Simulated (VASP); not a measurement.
# Ni2OsI (Pmm2) in VASP: single point with PBE

Aim: the single point of Ni2OsI with PBE.

Everything below comes from runs of VASP 6.6.1. Logs are shortened: lines on timing, memory, paths and dates and some standing lists are left out, and cuts for length are marked.

**1. The cell of the first run**

The typed cell holds 8 atoms: a = 6.451 Å, b = 3.956 Å, c = 6.670 Å, α = 90.00°, β = 90.00°, γ = 90.00°.

**2. Single point, PBE**

INCAR reads:

```
PREC     = Accurate       # precision mode
ENCUT    = 600            # plane-wave cutoff, eV
EDIFF    = 1E-6           # SCF threshold, eV
ISMEAR   = -1             # smearing method
SIGMA    = 0.1            # smearing width, eV
LREAL    = F              # projectors in reciprocal space
LASPH    = T              # aspherical terms in the spheres
NELM     = 120            # most SCF steps
ALGO     = Normal         # electronic algorithm
ISIF     = 2              # what is computed and relaxed
LWAVE    = F              # write WAVECAR
LCHARG   = T              # write CHGCAR
GGA      = PE             # functional
LELF     = T              # ELF
LVHAR    = T            
NBANDS   = 45             # bands
GGA_COMPAT= F
```

KPOINTS reads:

```
regular mesh
0
Gamma
  5 9 5
```

POSCAR reads:

```
Ni2OsI
1.0
    6.4513300000      0.0000000000      0.0000000000
    0.0000000000      3.9563750000      0.0000000000
    0.0000350000      0.0000000000      6.6704970000
Ni I Os
4 2 2
Direct
    0.5330200000      0.0000000000      0.7436300000
    0.9982400000      0.5000000000      0.7563400000
    0.5330200000      0.0000000000      0.2563800000
    0.9982400000      0.5000000000      0.2436600000
    0.1738600000      0.0000000000      0.5000000000
    0.3570000000      0.5000000000      0.0000000000
    0.6809100000      0.5000000000      0.5000000000
    0.8507200000      0.0000000000      0.0000000000
```

Potentials or basis: VASP PAW PBE potentials, release 64 (Ni, I, Os).

Run with:

```sh
> cat potpaw_PBE.64/Ni/POTCAR potpaw_PBE.64/I/POTCAR potpaw_PBE.64/Os/POTCAR > POTCAR
> mpirun -np 1 vasp_std > vasp.out
```

OUTCAR:

```text
PREC = Accurate
   ENCUT = 600
   EDIFF = 1E-6
   ISMEAR = -1
   LREAL = F
   LASPH = T
   NELM = 120
   ISIF = 2
   GGA = PE

 ion  position               nearest neighbor table
   1  0.533  0.000  0.744-   8 2.67   7 2.73   7 2.73   5 2.83   6 2.85   6 2.85
   2  0.998  0.500  0.756-   7 2.67   8 2.73   8 2.73   6 2.83   5 2.85   5 2.85
   3  0.533  0.000  0.256-   8 2.67   7 2.73   7 2.73   5 2.83   6 2.85   6 2.85
   4  0.998  0.500  0.244-   7 2.67   8 2.73   8 2.73   6 2.83   5 2.85   5 2.85
   5  0.174  0.000  0.500-   3 2.83   1 2.83   2 2.85   2 2.85   4 2.85   4 2.85
   6  0.357  0.500  0.000-   4 2.83   2 2.83   1 2.85   1 2.85   3 2.85   3 2.85
   7  0.681  0.500  0.500-   4 2.67   2 2.67   3 2.73   3 2.73   1 2.73   1 2.73
   8  0.851  0.000  0.000-   1 2.67   3 2.67   2 2.73   2 2.73   4 2.73   4 2.73

  LATTYP: Found a simple orthorhombic cell.
 ALAT       =     3.9563750000
 B/A-ratio  =     1.6306164102
 C/A-ratio  =     1.6860123219

  Lattice vectors:

 A1 = (   0.0000000000,  -3.9563750000,   0.0000000000)
 A2 = (   6.4513300000,   0.0000000000,   0.0000000000)
 A3 = (   0.0000350000,   0.0000000000,   6.6704970000)

Analysis of symmetry for initial positions (statically):
=====================================================================
 Subroutine PRICEL returns:
 Original cell was already a primitive cell.

 Routine SETGRP: Setting up the symmetry group for a
 simple orthorhombic supercell.

 Subroutine GETGRP returns: Found  2 space group operations
 (whereof  2 operations were pure point group operations)
 out of a pool of  8 trial point group operations.

The static configuration has the point symmetry C_1h.

Analysis of symmetry for dynamics (positions and initial velocities):
=====================================================================
 Subroutine PRICEL returns:
 Original cell was already a primitive cell.

 Routine SETGRP: Setting up the symmetry group for a
 simple orthorhombic supercell.

 Subroutine GETGRP returns: Found  2 space group operations
 (whereof  2 operations were pure point group operations)
 out of a pool of  8 trial point group operations.

The dynamic configuration has the point symmetry C_1h.

 Subroutine INISYM returns: Found  2 space group operations
 (whereof  2 operations are pure point group operations),
 and found     1 'primitive' translations

----------------------------------------------------------------------------------------

                                     Primitive cell

  volume of cell :     170.2570

  direct lattice vectors                    reciprocal lattice vectors
     6.451330000  0.000000000  0.000000000     0.155006797  0.000000000 -0.000000813
     0.000000000  3.956375000  0.000000000     0.000000000  0.252756627  0.000000000
     0.000035000  0.000000000  6.670497000     0.000000000  0.000000000  0.149913867

  length of vectors
     6.451330000  3.956375000  6.670497000     0.155006797  0.252756627  0.149913867

  position of ions in fractional coordinates (direct lattice)
     0.533020000  0.000000000  0.743630000
     0.998240000  0.500000000  0.756340000
     0.533020000  0.000000000  0.256380000
     0.998240000  0.500000000  0.243660000
     0.173860000  0.000000000  0.500000000
     0.357000000  0.500000000  0.000000000
     0.680910000  0.500000000  0.500000000
     0.850720000  0.000000000  0.000000000

  ion indices of the primitive-cell ions
   primitive index   ion index
                 1           1
                 2           2
                 3           3
                 4           4
                 5           5
                 6           6
                 7           7
                 8           8

----------------------------------------------------------------------------------------

 KPOINTS: regular mesh

Automatic generation of k-mesh.
 Grid dimensions read from file:
 generate k-points for:    5    9    5

 Generating k-lattice:

  Cartesian coordinates                     Fractional coordinates (reciprocal lattice)
     0.031001359  0.000000000 -0.000000163     0.200000000  0.000000000  0.000000000
     0.000000000  0.028084070  0.000000000     0.000000000  0.111111111  0.000000000
     0.000000000  0.000000000  0.029982773     0.000000000  0.000000000  0.200000000

  Length of vectors
     0.031001359  0.028084070  0.029982773

  Shift w.r.t. Gamma in fractional coordinates (k-lattice)
     0.000000000  0.000000000  0.000000000

 Subroutine IBZKPT returns following result:
 ===========================================

 Found     65 irreducible k-points:

 Following reciprocal coordinates:
            Coordinates               Weight
  0.000000  0.000000  0.000000      1.000000
  0.200000  0.000000 -0.000000      2.000000
  0.400000  0.000000  0.000000      2.000000
  0.000000  0.111111  0.000000      2.000000
  0.200000  0.111111 -0.000000      4.000000
  0.400000  0.111111  0.000000      4.000000
[... 16 lines left out ...]
  0.200000 -0.111111 -0.200000      4.000000
  0.400000  0.111111  0.200000      4.000000
 [... further k-points ...]
   k-points           NKPTS =     65   k-points in BZ     NKDIM =     65   number of bands    NBANDS=     45
   number of dos      NEDOS =    301   number of ions     NIONS =      8
   total plane-waves  NPLWV =  93312
   dimension x,y,z NGX =    54 NGY =   32 NGZ =   54
   dimension x,y,z NGXF=   108 NGYF=   64 NGZF=  108
   ions per type =               4   2   2
   NGX,Y,Z   is equivalent  to a cutoff of  13.92, 13.45, 13.46 a.u.
   NGXF,Y,Z  is equivalent  to a cutoff of  27.83, 26.89, 26.92 a.u.
 SYSTEM =  unknown system
   PREC   = accura    normal or accurate (medium, high low for compatibility)
   ISTART =      0    job   : 0-new  1-cont  2-samecut
   ICHARG =      2    charge: 1-file 2-atom 10-const
   ISPIN  =      1    spin polarized calculation?
   LNONCOLLINEAR =      F non collinear calculations
   LSORBIT =      F    spin-orbit coupling
   LASPH  =      T    aspherical Exc in radial PAW
   ENCUT  =  600.0 eV  44.10 Ry    6.64 a.u.  12.88  7.90 13.32*2*pi/ulx,y,z
   NELM   =    120;   NELMIN=  2; NELMDL= -5     # of ELM steps
   EDIFF  = 0.1E-05   stopping-criterion for ELM
   LREAL  =      F    real-space projection
   EDIFFG = 0.1E-04   stopping-criterion for IOM
   NSW    =      0    number of steps for IOM
   IBRION =     -1    ionic relax: 0-MD 1-quasi-New 2-CG
   NFREE  =      0    steps in history (QN), initial steepest desc. (CG)
   ISIF   =      2    stress and relaxation
   ISYM   =      2    0-nonsym 1-usesym 2-fastsym
   POTIM  = 0.5000    time-step for ionic-motion
   TEBEG  =    0.0;   TEEND  =   0.0 temperature during run
   PSTRESS=    0.0 pullay stress
   NELECT =      70.0000    total number of electrons
   NUPDOWN=      -1.0000    fix difference up-down
   EMIN   =  10.00;   EMAX   =-10.00  energy-range for DOS
   EFERMI =   0.00;   METHOD = LEGACY
   ISMEAR =    -1;   SIGMA  =   0.10  broadening in eV -4-tet -1-fermi 0-gaus
   EFERMI_NEDOS =   21; number of points for ismear=-14 and -15
   IALGO  =     38    algorithm
   IMIX   =      4    mixing-type and parameters
     AMIX     =   0.40;   BMIX     =  1.00
     AMIX_MAG =   1.60;   BMIX_MAG =  1.00
  volume/ion in A,a.u.               =      21.28       143.62
  Fermi-wavevector in a.u.,A,eV,Ry     =   1.217323  2.300407 20.162142  1.481876
  Thomas-Fermi vector in A             =   2.352647
   LORBIT       =      0    0 simple, 1 ext, 2 COOP (PROOUT), +10 PAW based schemes
   GGA     = PE    functional components
   LHFCALC =     F    Hartree Fock is set to
   AEXX    =    0.0000 exact exchange contribution
   IVDW    =     0    specifies the selected vdW correction
   LEPSILON=     F    determine dielectric tensor
   LRPA    =     F    only Hartree local field effects (RPA)
 non-spin polarized calculation
  energy-cutoff  :      600.00
  volume of cell :      170.26
 maximum number of plane-waves:      5701
 NGX is ok and might be reduce to    54
   NGX = 25   NGY = 15   NGZ = 27

 number of electron      69.9999986 magnetization

 Free energy of the ion-electron system (eV)
  ---------------------------------------------------
  ext. energy  EPLUGINS =         0.00000000
  ---------------------------------------------------
  free energy    TOTEN  =       -37.94101173 eV

  energy without entropy =      -37.35850871  energy(sigma->0) =      -37.64976022

 E-fermi :   5.5855     XC(G=0): -10.6046

 val. band max:        5.5843238417   @ k =   0.0000   0.1111   0.4000
 cond. band min:       5.5892215992   @ k =   0.0000   0.0000   0.0000
 fundamental gap:      0.0048977575
 Fermi energy:         5.5855101005

 k-point     1 :       0.0000    0.0000    0.0000
  band No.  band energies     occupation
      1      -8.7332      2.00000
      2      -8.1223      2.00000
      3      -0.4439      2.00000
      4       0.1641      2.00000
      5       0.4377      2.00000
      6       1.3005      2.00000
[... 37 lines left out ...]
     44       9.3940      0.00000
     45      10.3121      0.00000

 k-point     2 :       0.2000    0.0000   -0.0000
  band No.  band energies     occupation
      1      -8.7236      2.00000
      2      -8.1221      2.00000
      3      -0.5181      2.00000
      4      -0.4372      2.00000
      5       0.8204      2.00000
      6       1.5678      2.00000
[... 37 lines left out ...]
     44       9.4113      0.00000
     45       9.7204      0.00000

 k-point     3 :       0.4000    0.0000    0.0000
  band No.  band energies     occupation
      1      -8.7076      2.00000
      2      -8.1219      2.00000
      3      -0.9677      2.00000
      4      -0.4261      2.00000
      5       0.6203      2.00000
      6       1.7876      2.00000
[... 997 lines left out ...]
     44       9.4627      0.00000
     45       9.8334      0.00000

 k-point    24 :       0.4000    0.1111    0.2000
  band No.  band energies     occupation
      1      -8.6082      2.00000
      2      -8.1566      2.00000
      3      -0.8785      2.00000
      4      -0.0168      2.00000
      5       0.3717      2.00000
      6       1.6407      2.00000
[... 37 lines left out ...]
     44       9.6322      0.00000
     45       9.9684      0.00000

 [... further k-points ...]

------------------------ aborting loop because EDIFF is reached ----------------------------------------

  FORCE on cell =-STRESS in cart. coord.  units (eV):
  Direction    XX          YY          ZZ          XY          YZ          ZX
  --------------------------------------------------------------------------------------
  -------------------------------------------------------------------------------------
  Total      -13.1099609    -17.6974661    -21.6814712      0.0000000      0.0000000     -0.0000499
  in kB     -123.3692939   -166.5393141   -204.0301887      0.0000000      0.0000000     -0.0004696
  external PRESSURE =    -164.6462655 kB  Pullay stress =       0.0000000 kB

 VOLUME and BASIS-vectors are now :
 -----------------------------------------------------------------------------
  energy-cutoff  :      600.00
  volume of cell :      170.26
      direct lattice vectors                 reciprocal lattice vectors
     6.451330000  0.000000000  0.000000000     0.155006797  0.000000000 -0.000000813
     0.000000000  3.956375000  0.000000000     0.000000000  0.252756627  0.000000000
     0.000035000  0.000000000  6.670497000     0.000000000  0.000000000  0.149913867

 POSITION                                       TOTAL-FORCE (eV/Angst)
 -----------------------------------------------------------------------------------
      3.43871      0.00000      4.96038         1.523665      0.000000     -0.554291
      6.44000      1.97819      5.04516        -1.520886      0.000000      0.553860
      3.43870      0.00000      1.71018         1.523844      0.000000      0.554271
      6.43998      1.97819      1.62533        -1.520802      0.000000     -0.553815
      1.12165      0.00000      3.33525        -0.019204      0.000000     -0.000032
      2.30312      1.97819      0.00000         0.025504      0.000000      0.000048
      4.39279      1.97819      3.33525         0.672567      0.000000      0.000009
      5.48828      0.00000      0.00000        -0.684687      0.000000     -0.000050
 -----------------------------------------------------------------------------------
    total drift:                                0.001127      0.000000      0.000144

  FREE ENERGIE OF THE ION-ELECTRON SYSTEM (eV)
  ---------------------------------------------------
  free  energy   TOTEN  =       -37.9410117309 eV

  energy  without entropy=      -37.3585087058  energy(sigma->0) =      -37.64976022
```

Wall time 16 min (1 thread of Intel Xeon Platinum 8488C (Sapphire Rapids), shared host); peak memory 0.68 GiB.

Results:

```yaml
Free_energy: -37.9410 eV
Pressure: -16.5 GPa
Largest_force: 1.622 eV/Å
Band_gap_on_the_k_mesh: zero (bands 35 and 36 overlap by 0.28 eV)
```

Forces on the atoms (eV/Å):
```
Ni   1.524  0.000 -0.554
Ni  -1.521  0.000  0.554
Ni   1.524  0.000  0.554
Ni  -1.521  0.000 -0.554
I   -0.019  0.000  0.000
I    0.026  0.000  0.000
Os   0.673  0.000  0.000
Os  -0.685  0.000  0.000
```

Caveat: the stress differs along the axes, from -20 to -12 GPa; spin-orbit coupling is left out, which moves the levels of the heavy elements; the run has no spin polarisation; forces of over 1 eV/Å act on the atoms, so gaps and moduli don't describe the material at rest. Spin polarisation is off, so any magnetic state and its effect on volume and gap are missing.
